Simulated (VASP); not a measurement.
# Ti (P6/mmm) in VASP: single point with PBEsol

Aim: the single point of Ti with PBEsol.

Everything below comes from runs of VASP 6.6.1. Logs are shortened: lines on timing, memory, paths and dates and some standing lists are left out, and cuts for length are marked.

## (1) The cell of the first run

It takes space group P6/mmm (No. 191, hexagonal). Conventional cell: a = 4.515 Å, b = 4.515 Å, c = 2.799 Å, α = 90.00°, β = 90.00°, γ = 120.00°. Ti (site symmetry 6/mmm) has 14 Ti at 2.80 to 2.96 Å within 3.7 Å. Within 3.4 Å of Ti (site symmetry -6m2) lie 11 Ti at 2.61 to 2.96 Å.

This isn't the form of Ti at room conditions, which is hcp.

## (2) Single point, PBEsol

Contents of INCAR:

```
SYSTEM = Ti
ALGO = Normal
EDIFF = 1E-6
ENCUT = 500
GGA = PS
GGA_COMPAT = .False.
ISIF = 2
ISMEAR = 0
LASPH = .True.
LCHARG = .False.
LREAL = .False.
LWAVE = .False.
NBANDS = 25
NELM = 120
PREC = Accurate
SIGMA = 0.1
```

Contents of KPOINTS:

```
k-points
0
Gamma
  12 12 16
  0 0 0
```

Contents of POSCAR:

```
Ti
1.0
    4.5145169584      0.0000000029      0.0000000000
   -2.2572584816      3.9096863703      0.0000000000
    0.0000000000      0.0000000000      2.7993861101
Ti
3
Direct
    0.0000000000      0.0000000000      0.0000000000
    0.3333333333      0.6666666667      0.5000000000
    0.6666666667      0.3333333333      0.5000000000
```

Potentials or basis: VASP PAW PBE potentials, release 64 (Ti_sv).

Command:

```console
cat potpaw_PBE.64/Ti_sv/POTCAR > POTCAR
mpirun -np 1 vasp_std > vasp.out
```

OUTCAR:

```text
SYSTEM = Ti
   EDIFF = 1E-6
   ENCUT = 500
   GGA = PS
   ISIF = 2
   ISMEAR = 0
   LASPH = .True.
   LREAL = .False.
   NELM = 120
   PREC = Accurate

 ion  position               nearest neighbor table
   1  0.000  0.000  0.000-
   2  0.333  0.667  0.500-   3 2.61   3 2.61   3 2.61
   3  0.667  0.333  0.500-   2 2.61   2 2.61   2 2.61

  LATTYP: Found a hexagonal cell.
 ALAT       =     4.5145169584
 C/A-ratio  =     0.6200854124

  Lattice vectors:

 A1 = (   4.5145169584,   0.0000000029,   0.0000000000)
 A2 = (  -2.2572584816,   3.9096863703,   0.0000000000)
 A3 = (   0.0000000000,   0.0000000000,   2.7993861101)

Analysis of symmetry for initial positions (statically):
=====================================================================
 Subroutine PRICEL returns:
 Original cell was already a primitive cell.

 Routine SETGRP: Setting up the symmetry group for a
 hexagonal supercell.

 Subroutine GETGRP returns: Found 24 space group operations
 (whereof 24 operations were pure point group operations)
 out of a pool of 24 trial point group operations.

The static configuration has the point symmetry D_6h.

Analysis of symmetry for dynamics (positions and initial velocities):
=====================================================================
 Subroutine PRICEL returns:
 Original cell was already a primitive cell.

 Routine SETGRP: Setting up the symmetry group for a
 hexagonal supercell.

 Subroutine GETGRP returns: Found 24 space group operations
 (whereof 24 operations were pure point group operations)
 out of a pool of 24 trial point group operations.

The dynamic configuration has the point symmetry D_6h.

 Subroutine INISYM returns: Found 24 space group operations
 (whereof 24 operations are pure point group operations),
 and found     1 'primitive' translations

----------------------------------------------------------------------------------------

                                     Primitive cell

  volume of cell :      49.4101

  direct lattice vectors                    reciprocal lattice vectors
     4.514516958  0.000000003  0.000000000     0.221507641  0.127887496  0.000000000
    -2.257258482  3.909686370  0.000000000    -0.000000000  0.255774992  0.000000000
     0.000000000  0.000000000  2.799386110     0.000000000  0.000000000  0.357221177

  length of vectors
     4.514516958  4.514516958  2.799386110     0.255774992  0.255774992  0.357221177

  position of ions in fractional coordinates (direct lattice)
     0.000000000  0.000000000  0.000000000
     0.333333333  0.666666667  0.500000000
     0.666666667  0.333333333  0.500000000

  ion indices of the primitive-cell ions
   primitive index   ion index
                 1           1
                 2           2
                 3           3

----------------------------------------------------------------------------------------

 KPOINTS: k-points

Automatic generation of k-mesh.
 Grid dimensions read from file:
 generate k-points for:   12   12   16

 Generating k-lattice:

  Cartesian coordinates                     Fractional coordinates (reciprocal lattice)
     0.018458970  0.010657291  0.000000000     0.083333333 -0.000000000  0.000000000
    -0.000000000  0.021314583  0.000000000    -0.000000000  0.083333333  0.000000000
     0.000000000  0.000000000  0.022326324     0.000000000  0.000000000  0.062500000

  Length of vectors
     0.021314583  0.021314583  0.022326324

  Shift w.r.t. Gamma in fractional coordinates (k-lattice)
     0.000000000  0.000000000  0.000000000

 Subroutine IBZKPT returns following result:
 ===========================================

 Found    171 irreducible k-points:

 Following reciprocal coordinates:
            Coordinates               Weight
  0.000000  0.000000  0.000000      1.000000
  0.083333 -0.000000  0.000000      6.000000
  0.166667 -0.000000  0.000000      6.000000
  0.250000 -0.000000  0.000000      6.000000
  0.333333 -0.000000  0.000000      6.000000
  0.416667 -0.000000  0.000000      6.000000
[... 16 lines left out ...]
  0.250000 -0.000000  0.062500     12.000000
  0.333333 -0.000000  0.062500     12.000000
 [... further k-points ...]
   k-points           NKPTS =    171   k-points in BZ     NKDIM =    171   number of bands    NBANDS=     25
   number of dos      NEDOS =    301   number of ions     NIONS =      3
   total plane-waves  NPLWV =  25920
   dimension x,y,z NGX =    36 NGY =   36 NGZ =   20
   dimension x,y,z NGXF=    72 NGYF=   72 NGZF=   40
   ions per type =               3
   NGX,Y,Z   is equivalent  to a cutoff of  13.26, 13.26, 11.88 a.u.
   NGXF,Y,Z  is equivalent  to a cutoff of  26.51, 26.51, 23.75 a.u.
 SYSTEM =  Ti
   PREC   = accura    normal or accurate (medium, high low for compatibility)
   ISTART =      0    job   : 0-new  1-cont  2-samecut
   ICHARG =      2    charge: 1-file 2-atom 10-const
   ISPIN  =      1    spin polarized calculation?
   LNONCOLLINEAR =      F non collinear calculations
   LSORBIT =      F    spin-orbit coupling
   LASPH  =      T    aspherical Exc in radial PAW
   ENCUT  =  500.0 eV  36.75 Ry    6.06 a.u.   8.23  8.23  5.10*2*pi/ulx,y,z
   NELM   =    120;   NELMIN=  2; NELMDL= -5     # of ELM steps
   EDIFF  = 0.1E-05   stopping-criterion for ELM
   LREAL  =      F    real-space projection
   EDIFFG = 0.1E-04   stopping-criterion for IOM
   NSW    =      0    number of steps for IOM
   IBRION =     -1    ionic relax: 0-MD 1-quasi-New 2-CG
   NFREE  =      0    steps in history (QN), initial steepest desc. (CG)
   ISIF   =      2    stress and relaxation
   ISYM   =      2    0-nonsym 1-usesym 2-fastsym
   POTIM  = 0.5000    time-step for ionic-motion
   TEBEG  =    0.0;   TEEND  =   0.0 temperature during run
   PSTRESS=    0.0 pullay stress
   NELECT =      36.0000    total number of electrons
   NUPDOWN=      -1.0000    fix difference up-down
   EMIN   =  10.00;   EMAX   =-10.00  energy-range for DOS
   EFERMI =   0.00;   METHOD = LEGACY
   ISMEAR =     0;   SIGMA  =   0.10  broadening in eV -4-tet -1-fermi 0-gaus
   EFERMI_NEDOS =   21; number of points for ismear=-14 and -15
   IALGO  =     38    algorithm
   IMIX   =      4    mixing-type and parameters
     AMIX     =   0.40;   BMIX     =  1.00
     AMIX_MAG =   1.60;   BMIX_MAG =  1.00
  volume/ion in A,a.u.               =      16.47       111.15
  Fermi-wavevector in a.u.,A,eV,Ry     =   1.473116  2.783786 29.525611  2.170071
  Thomas-Fermi vector in A             =   2.588048
   LORBIT       =      0    0 simple, 1 ext, 2 COOP (PROOUT), +10 PAW based schemes
   GGA     = PS    functional components
   LHFCALC =     F    Hartree Fock is set to
   AEXX    =    0.0000 exact exchange contribution
   IVDW    =     0    specifies the selected vdW correction
   LEPSILON=     F    determine dielectric tensor
   LRPA    =     F    only Hartree local field effects (RPA)
 non-spin polarized calculation
 Gauss-broadening in eV      SIGMA  =   0.10
  energy-cutoff  :      500.00
  volume of cell :       49.41
 maximum number of plane-waves:      1282
 NGX is ok and might be reduce to    36

 number of electron      36.0000007 magnetization

 Free energy of the ion-electron system (eV)
  ---------------------------------------------------
  ext. energy  EPLUGINS =         0.00000000
  ---------------------------------------------------
  free energy    TOTEN  =       -25.06514529 eV

  energy without entropy =      -25.05114412  energy(sigma->0) =      -25.05814471

 E-fermi :   8.6669     XC(G=0): -11.8913

 val. band max:        8.6624721560   @ k =   0.3333   0.2500   0.2500
 cond. band min:       8.6722664818   @ k =   0.4167   0.1667   0.2500
 fundamental gap:      0.0097943258
 Fermi energy:         8.6669080673

 k-point     1 :       0.0000    0.0000    0.0000
  band No.  band energies     occupation
      1     -47.9210      2.00000
      2     -47.6562      2.00000
      3     -47.4665      2.00000
      4     -24.3511      2.00000
      5     -24.3511      2.00000
      6     -24.2620      2.00000
[... 17 lines left out ...]
     24      10.5381      0.00000
     25      10.6332      0.00000

 k-point     2 :       0.0833   -0.0000    0.0000
  band No.  band energies     occupation
      1     -47.9197      2.00000
      2     -47.6545      2.00000
      3     -47.4698      2.00000
      4     -24.3842      2.00000
      5     -24.3781      2.00000
      6     -24.2283      2.00000
[... 17 lines left out ...]
     24      10.3624      0.00000
     25      10.8648      0.00000

 k-point     3 :       0.1667   -0.0000    0.0000
  band No.  band energies     occupation
      1     -47.9160      2.00000
      2     -47.6492      2.00000
      3     -47.4792      2.00000
      4     -24.4368      2.00000
      5     -24.4056      2.00000
      6     -24.1739      2.00000
[... 17 lines left out ...]
     24      10.2513      0.00000
     25      11.1406      0.00000

 k-point     4 :       0.2500   -0.0000    0.0000
  band No.  band energies     occupation
      1     -47.9111      2.00000
      2     -47.6401      2.00000
      3     -47.4937      2.00000
      4     -24.4848      2.00000
      5     -24.4081      2.00000
      6     -24.1233      2.00000
[... 17 lines left out ...]
     24      10.5203      0.00000
     25      11.3864      0.00000
[... 477 lines left out ...]
 k-point    22 :       0.1667   -0.0000    0.0625
  band No.  band energies     occupation
      1     -47.9131      2.00000
      2     -47.6472      2.00000
      3     -47.4768      2.00000
      4     -24.4312      2.00000
      5     -24.4010      2.00000
      6     -24.1729      2.00000
[... 17 lines left out ...]
     24      10.2870      0.00000
     25      11.2079      0.00000

 k-point    23 :       0.2500   -0.0000    0.0625
  band No.  band energies     occupation
      1     -47.9083      2.00000
      2     -47.6380      2.00000
      3     -47.4914      2.00000
      4     -24.4785      2.00000
      5     -24.4041      2.00000
      6     -24.1236      2.00000
[... 17 lines left out ...]
     24      10.5055      0.00000
     25      11.4682      0.00000

 k-point    24 :       0.3333   -0.0000    0.0625
  band No.  band energies     occupation
      1     -47.9038      2.00000
      2     -47.6254      2.00000
      3     -47.5090      2.00000
      4     -24.5153      2.00000
      5     -24.3810      2.00000
      6     -24.0848      2.00000
[... 17 lines left out ...]
     24      10.8330      0.00000
     25      11.4177      0.00000

 [... further k-points ...]

------------------------ aborting loop because EDIFF is reached ----------------------------------------

  FORCE on cell =-STRESS in cart. coord.  units (eV):
  Direction    XX          YY          ZZ          XY          YZ          ZX
  --------------------------------------------------------------------------------------
  -------------------------------------------------------------------------------------
  Total       -0.0901151     -0.0901151     -0.0851148     -0.0000000     -0.0000000      0.0000000
  in kB       -2.9220800     -2.9220800     -2.7599385     -0.0000000     -0.0000000      0.0000000
  external PRESSURE =      -2.8680329 kB  Pullay stress =       0.0000000 kB

 VOLUME and BASIS-vectors are now :
 -----------------------------------------------------------------------------
  energy-cutoff  :      500.00
  volume of cell :       49.41
      direct lattice vectors                 reciprocal lattice vectors
     4.514516958  0.000000003  0.000000000     0.221507641  0.127887496  0.000000000
    -2.257258482  3.909686370  0.000000000    -0.000000000  0.255774992  0.000000000
     0.000000000  0.000000000  2.799386110     0.000000000  0.000000000  0.357221177

 POSITION                                       TOTAL-FORCE (eV/Angst)
 -----------------------------------------------------------------------------------
      0.00000      0.00000      0.00000        -0.000000      0.000000      0.000000
     -0.00000      2.60646      1.39969         0.000000      0.000000     -0.000000
      2.25726      1.30323      1.39969        -0.000000     -0.000000      0.000000
 -----------------------------------------------------------------------------------
    total drift:                                0.000000      0.000000     -0.000000

  FREE ENERGIE OF THE ION-ELECTRON SYSTEM (eV)
  ---------------------------------------------------
  free  energy   TOTEN  =       -25.0651452932 eV

  energy  without entropy=      -25.0511441219  energy(sigma->0) =      -25.05814471
```

Run time: 2.9 min. Hardware: 1 thread of Intel Xeon 8481C, shared host; peak memory 0.27 GiB.

Results:

* Free energy: -25.0651 eV
* Pressure: -0.3 GPa
* Band gap on the k mesh: zero (bands 18 and 19 overlap by 0.37 eV)

Caveat: the PAW data sets were made with another functional, which shifts forces and pressure a little.
